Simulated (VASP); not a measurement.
# Ga2O3 (Cmcm) in VASP: single point with PBEsol

Aim: the single point of Ga2O3 with PBEsol.

Everything below comes from runs of VASP 6.6.1. Logs are shortened: lines on timing, memory, paths and dates and some standing lists are left out, and cuts for length are marked.

## (1) The cell of the first run

The structure is orthorhombic, space group Cmcm (No. 63). Conventional cell: a = 2.820 Å, b = 9.394 Å, c = 7.284 Å, α = 90.00°, β = 90.00°, γ = 90.00°. Ga (site symmetry m2m) has 8 O at 1.96 to 2.60 Å within 2.7 Å. Within 2.6 Å of Ga (site symmetry 2/m) lie 6 O at 1.98 to 2.08 Å. O (site symmetry m) has 5 Ga at 1.98 to 2.60 Å and 11 O at 2.55 to 2.98 Å within 3.0 Å. O (site symmetry m2m) has 4 Ga at 1.96 to 2.08 Å within 2.6 Å.

## (2) Single point, PBEsol

Contents of POSCAR:

```
Ga2O3
1.0
    1.4101950000     -4.6971960000      0.0000000000
    1.4101950000      4.6971960000      0.0000000000
    0.0000000000      0.0000000000      7.2840280000
Ga O
4 6
Direct
    0.2480240000      0.7519760000      0.7500000000
    0.7519760000      0.2480240000      0.2500000000
    0.0000000000      0.0000000000      0.0000000000
    0.0000000000      0.0000000000      0.5000000000
    0.3631250000      0.6368750000      0.4252330000
    0.6368750000      0.3631250000      0.5747670000
    0.6368750000      0.3631250000      0.9252330000
    0.3631250000      0.6368750000      0.0747670000
    0.1070340000      0.8929660000      0.2500000000
    0.8929660000      0.1070340000      0.7500000000
```

Contents of INCAR.step1:

```
  ALGO = Normal
  EDIFF = 1E-6
  ENCUT = 520
  GGA = PS
  GGA_COMPAT = F
  ISIF = 2
  ISMEAR = 0
  LASPH = T
  LCHARG = T
  LORBIT = 11
  LREAL = F
  LWAVE = F
  NBANDS = 55
  NEDOS = 2001
  NELM = 120
  PREC = Accurate
  SIGMA = 0.01
```

Contents of KPOINTS.step1:

```
k-points
0
Gamma
  8 8 4
```

Contents of INCAR.step2:

```
  ALGO = Normal
  EDIFF = 1E-6
  ENCUT = 520
  GGA = PS
  GGA_COMPAT = F
  ICHARG = 11
  ISIF = 2
  ISMEAR = -5
  LASPH = T
  LCHARG = F
  LORBIT = 11
  LREAL = F
  LWAVE = F
  NBANDS = 55
  NEDOS = 2001
  NELM = 120
  PREC = Accurate
  SIGMA = 0.01
```

Contents of KPOINTS.step2:

```
k-points
0
Gamma
  12 12 6
```

Potentials or basis: VASP PAW PBE potentials, release 64 (Ga_d, O).

On the command line:

```console
> cat potpaw_PBE.64/Ga_d/POTCAR potpaw_PBE.64/O/POTCAR > POTCAR
> cp INCAR.step1 INCAR
> cp KPOINTS.step1 KPOINTS
> mpirun -np 1 vasp_std > vasp.out
> cp INCAR.step2 INCAR
> cp KPOINTS.step2 KPOINTS
> mpirun -np 1 vasp_std > vasp.out
```

OUTCAR:

```text
EDIFF = 1E-6
   ENCUT = 520
   GGA = PS
   ICHARG = 11
   ISIF = 2
   ISMEAR = -5
   LASPH = T
   LORBIT = 11
   LREAL = F
   NELM = 120
   PREC = Accurate

 ion  position               nearest neighbor table
   1  0.248  0.752  0.750-  10 1.96  10 1.96   7 2.17   6 2.17   6 2.17   7 2.17
   2  0.752  0.248  0.250-   9 1.96   9 1.96   5 2.17   5 2.17   8 2.17   8 2.17
   3  0.000  0.000  0.000-   7 1.98   8 1.98   7 1.98   8 1.98   9 2.08  10 2.08
   4  0.000  0.000  0.500-   6 1.98   5 1.98   6 1.98   5 1.98   9 2.08  10 2.08
   5  0.363  0.637  0.425-   4 1.98   4 1.98   2 2.17   2 2.17
   6  0.637  0.363  0.575-   4 1.98   4 1.98   1 2.17   1 2.17
   7  0.637  0.363  0.925-   3 1.98   3 1.98   1 2.17   1 2.17
   8  0.363  0.637  0.075-   3 1.98   3 1.98   2 2.17   2 2.17
   9  0.107  0.893  0.250-   2 1.96   2 1.96   4 2.08   3 2.08
  10  0.893  0.107  0.750-   1 1.96   1 1.96   4 2.08   3 2.08

  LATTYP: Found a base centered orthorhombic cell.
 ALAT       =     2.8203900000
 B/A-ratio  =     3.3308840267
 C/A-ratio  =     2.5826314800

  Lattice vectors:

 A1 = (   1.4101950000,  -4.6971960000,   0.0000000000)
 A2 = (   1.4101950000,   4.6971960000,   0.0000000000)
 A3 = (   0.0000000000,   0.0000000000,   7.2840280000)

Analysis of symmetry for initial positions (statically):
=====================================================================
 Subroutine PRICEL returns:
 Original cell was already a primitive cell.

 Routine SETGRP: Setting up the symmetry group for a
 base centered orthorhombic supercell.

 Subroutine GETGRP returns: Found  8 space group operations
 (whereof  4 operations were pure point group operations)
 out of a pool of  8 trial point group operations.

The static configuration has the point symmetry C_2h.
 The point group associated with its full space group is D_2h.

Analysis of symmetry for dynamics (positions and initial velocities):
=====================================================================
 Subroutine PRICEL returns:
 Original cell was already a primitive cell.

 Routine SETGRP: Setting up the symmetry group for a
 base centered orthorhombic supercell.

 Subroutine GETGRP returns: Found  8 space group operations
 (whereof  4 operations were pure point group operations)
 out of a pool of  8 trial point group operations.

The dynamic configuration has the point symmetry C_2h.
 The point group associated with its full space group is D_2h.

 Subroutine INISYM returns: Found  8 space group operations
 (whereof  4 operations are pure point group operations),
 and found     1 'primitive' translations

----------------------------------------------------------------------------------------

                                     Primitive cell

  volume of cell :      96.4983

  direct lattice vectors                    reciprocal lattice vectors
     1.410195000 -4.697196000  0.000000000     0.354560894 -0.106446484  0.000000000
     1.410195000  4.697196000  0.000000000     0.354560894  0.106446484  0.000000000
     0.000000000  0.000000000  7.284028000     0.000000000  0.000000000  0.137286677

  length of vectors
     4.904314448  4.904314448  7.284028000     0.370194924  0.370194924  0.137286677

  position of ions in fractional coordinates (direct lattice)
     0.248024000  0.751976000  0.750000000
     0.751976000  0.248024000  0.250000000
     0.000000000  0.000000000  0.000000000
     0.000000000  0.000000000  0.500000000
     0.363125000  0.636875000  0.425233000
     0.636875000  0.363125000  0.574767000
     0.636875000  0.363125000  0.925233000
     0.363125000  0.636875000  0.074767000
     0.107034000  0.892966000  0.250000000
     0.892966000  0.107034000  0.750000000

  ion indices of the primitive-cell ions
   primitive index   ion index
                 1           1
                 2           2
                 3           3
                 4           4
                 5           5
                 6           6
                 7           7
                 8           8
                 9           9
                10          10

----------------------------------------------------------------------------------------

 KPOINTS: k-points

Automatic generation of k-mesh.
 Grid dimensions read from file:
 generate k-points for:   12   12    6

 Generating k-lattice:

  Cartesian coordinates                     Fractional coordinates (reciprocal lattice)
     0.029546741 -0.008870540  0.000000000     0.083333333  0.000000000  0.000000000
     0.029546741  0.008870540  0.000000000     0.000000000  0.083333333  0.000000000
     0.000000000  0.000000000  0.022881113     0.000000000  0.000000000  0.166666667

  Length of vectors
     0.030849577  0.030849577  0.022881113

  Shift w.r.t. Gamma in fractional coordinates (k-lattice)
     0.000000000  0.000000000  0.000000000

 TETIRR: Found   1296 inequivalent tetrahedra from     5184

 Subroutine IBZKPT returns following result:
 ===========================================

 Found    172 irreducible k-points:

 Following reciprocal coordinates:
            Coordinates               Weight
  0.000000  0.000000  0.000000      1.000000
  0.083333 -0.000000  0.000000      4.000000
  0.166667 -0.000000  0.000000      4.000000
  0.250000 -0.000000  0.000000      4.000000
  0.333333 -0.000000  0.000000      4.000000
  0.416667 -0.000000  0.000000      4.000000
[... 16 lines left out ...]
  0.500000  0.166667  0.000000      4.000000
 -0.416667  0.166667  0.000000      4.000000
 [... further k-points ...]
   k-points           NKPTS =    172   k-points in BZ     NKDIM =    172   number of bands    NBANDS=     55
   number of dos      NEDOS =   2001   number of ions     NIONS =     10
   total plane-waves  NPLWV =  69984
   dimension x,y,z NGX =    36 NGY =   36 NGZ =   54
   dimension x,y,z NGXF=    72 NGYF=   72 NGZF=  108
   ions per type =               4   6
   NGX,Y,Z   is equivalent  to a cutoff of  12.20, 12.20, 12.32 a.u.
   NGXF,Y,Z  is equivalent  to a cutoff of  24.41, 24.41, 24.65 a.u.
 SYSTEM =  unknown system
   PREC   = accura    normal or accurate (medium, high low for compatibility)
   ISTART =      0    job   : 0-new  1-cont  2-samecut
   ICHARG =     11    charge: 1-file 2-atom 10-const
   ISPIN  =      1    spin polarized calculation?
   LNONCOLLINEAR =      F non collinear calculations
   LSORBIT =      F    spin-orbit coupling
   LASPH  =      T    aspherical Exc in radial PAW
   ENCUT  =  520.0 eV  38.22 Ry    6.18 a.u.   9.12  9.12 13.54*2*pi/ulx,y,z
   NELM   =    120;   NELMIN=  2; NELMDL=  0     # of ELM steps
   EDIFF  = 0.1E-05   stopping-criterion for ELM
   LREAL  =      F    real-space projection
   EDIFFG = 0.1E-04   stopping-criterion for IOM
   NSW    =      0    number of steps for IOM
   IBRION =     -1    ionic relax: 0-MD 1-quasi-New 2-CG
   NFREE  =      0    steps in history (QN), initial steepest desc. (CG)
   ISIF   =      2    stress and relaxation
   ISYM   =      2    0-nonsym 1-usesym 2-fastsym
   POTIM  = 0.5000    time-step for ionic-motion
   TEBEG  =    0.0;   TEEND  =   0.0 temperature during run
   PSTRESS=    0.0 pullay stress
   NELECT =      88.0000    total number of electrons
   NUPDOWN=      -1.0000    fix difference up-down
   EMIN   =  10.00;   EMAX   =-10.00  energy-range for DOS
   EFERMI =   0.00;   METHOD = LEGACY
   ISMEAR =    -5;   SIGMA  =   0.01  broadening in eV -4-tet -1-fermi 0-gaus
   EFERMI_NEDOS =   21; number of points for ismear=-14 and -15
   IALGO  =     38    algorithm
   IMIX   =      4    mixing-type and parameters
     AMIX     =   0.40;   BMIX     =  1.00
     AMIX_MAG =   1.60;   BMIX_MAG =  1.00
  volume/ion in A,a.u.               =       9.65        65.12
  Fermi-wavevector in a.u.,A,eV,Ry     =   1.587557  3.000047 34.291255  2.520336
  Thomas-Fermi vector in A             =   2.686696
   LORBIT       =     11    0 simple, 1 ext, 2 COOP (PROOUT), +10 PAW based schemes
   GGA     = PS    functional components
   LHFCALC =     F    Hartree Fock is set to
   AEXX    =    0.0000 exact exchange contribution
   IVDW    =     0    specifies the selected vdW correction
   LEPSILON=     F    determine dielectric tensor
   LRPA    =     F    only Hartree local field effects (RPA)
 non-spin polarized calculation
 Fermi weights with tetrahedron method with Bloechl corrections
  energy-cutoff  :      520.00
  volume of cell :       96.50
 maximum number of plane-waves:      2627

 number of electron      88.0000000 magnetization

 Free energy of the ion-electron system (eV)
  ---------------------------------------------------
  ext. energy  EPLUGINS =         0.00000000
  ---------------------------------------------------
  free energy    TOTEN  =       -61.27192404 eV

  energy without entropy =      -61.27192404  energy(sigma->0) =      -61.27192404

 E-fermi :   5.1452     XC(G=0): -12.5878

 val. band max:        5.1445598646   @ k =   0.0833  -0.0000   0.0000
 cond. band min:       6.2788471553   @ k =   0.0000   0.0000   0.0000
 fundamental gap:      1.1342872907
 Fermi energy:         5.1452355109

 k-point     1 :       0.0000    0.0000    0.0000
  band No.  band energies     occupation
      1     -14.2585      2.00000
      2     -13.0704      2.00000
      3     -12.9726      2.00000
      4     -12.3027      2.00000
      5     -12.1926      2.00000
      6     -11.7005      2.00000
[... 47 lines left out ...]
     54      15.3226      0.00000
[... 1333 lines left out ...]
     54      16.0194      0.00000
     55      16.2883      0.00000

 [... further k-points ...]

------------------------ aborting loop because EDIFF is reached ----------------------------------------

  FORCE on cell =-STRESS in cart. coord.  units (eV):
  Direction    XX          YY          ZZ          XY          YZ          ZX
  --------------------------------------------------------------------------------------
  -------------------------------------------------------------------------------------
  Total       -4.7189826     -4.4824523     -3.9686514      0.0000000      0.0000000      0.0000000
  in kB      -78.3500908    -74.4229373    -65.8922112      0.0000000      0.0000000      0.0000000
  external PRESSURE =     -72.8884131 kB  Pullay stress =       0.0000000 kB

 VOLUME and BASIS-vectors are now :
 -----------------------------------------------------------------------------
  energy-cutoff  :      520.00
  volume of cell :       96.50
      direct lattice vectors                 reciprocal lattice vectors
     1.410195000 -4.697196000  0.000000000     0.354560894 -0.106446484  0.000000000
     1.410195000  4.697196000  0.000000000     0.354560894  0.106446484  0.000000000
     0.000000000  0.000000000  7.284028000     0.000000000  0.000000000  0.137286677

 POSITION                                       TOTAL-FORCE (eV/Angst)
 -----------------------------------------------------------------------------------
      1.41020      2.36716      5.46302        -0.000000     -0.065715      0.000000
      1.41020     -2.36716      1.82101        -0.000000      0.065715      0.000000
      0.00000      0.00000      0.00000         0.000000      0.000000      0.000000
      0.00000      0.00000      3.64201        -0.000000      0.000000      0.000000
      1.41020      1.28586      3.09741        -0.000000     -0.056143      0.002314
      1.41020     -1.28586      4.18662        -0.000000      0.056143     -0.002314
      1.41020     -1.28586      6.73942        -0.000000      0.056143      0.002314
      1.41020      1.28586      0.54460        -0.000000     -0.056143     -0.002314
      1.41019      3.69168      1.82101        -0.000000     -0.128770     -0.000000
      1.41019     -3.69168      5.46302        -0.000000      0.128770      0.000000
 -----------------------------------------------------------------------------------
    total drift:                                0.000000      0.000000     -0.000000

  FREE ENERGIE OF THE ION-ELECTRON SYSTEM (eV)
  ---------------------------------------------------
  free  energy   TOTEN  =       -61.2719240369 eV

  energy  without entropy=      -61.2719240369  energy(sigma->0) =      -61.27192404

 total charge

# of ion       s       p       d       tot
------------------------------------------
    1        0.656   0.613  10.172  11.441
    2        0.656   0.613  10.172  11.441
    3        0.669   0.716  10.240  11.625
    4        0.669   0.716  10.240  11.625
    5        1.561   3.442   0.000   5.003
    6        1.561   3.442   0.000   5.003
    7        1.561   3.442   0.000   5.003
    8        1.561   3.442   0.000   5.003
    9        1.559   3.459   0.000   5.019
   10        1.559   3.459   0.000   5.019
--------------------------------------------------
tot         12.013  23.344  40.823  76.180
```

It took 7.9 min on 1 thread of Intel Xeon 6975P-C (Granite Rapids), shared host; peak memory 0.71 GiB.

Results:

```yaml
Valence_electrons_inside_the_program's_atomic_spheres: Ga 11.44, 11.62 (each value once); O 5.00, 5.02 (each value once)
```

Caveat: the PAW data sets were made with another functional, which shifts forces and pressure a little.
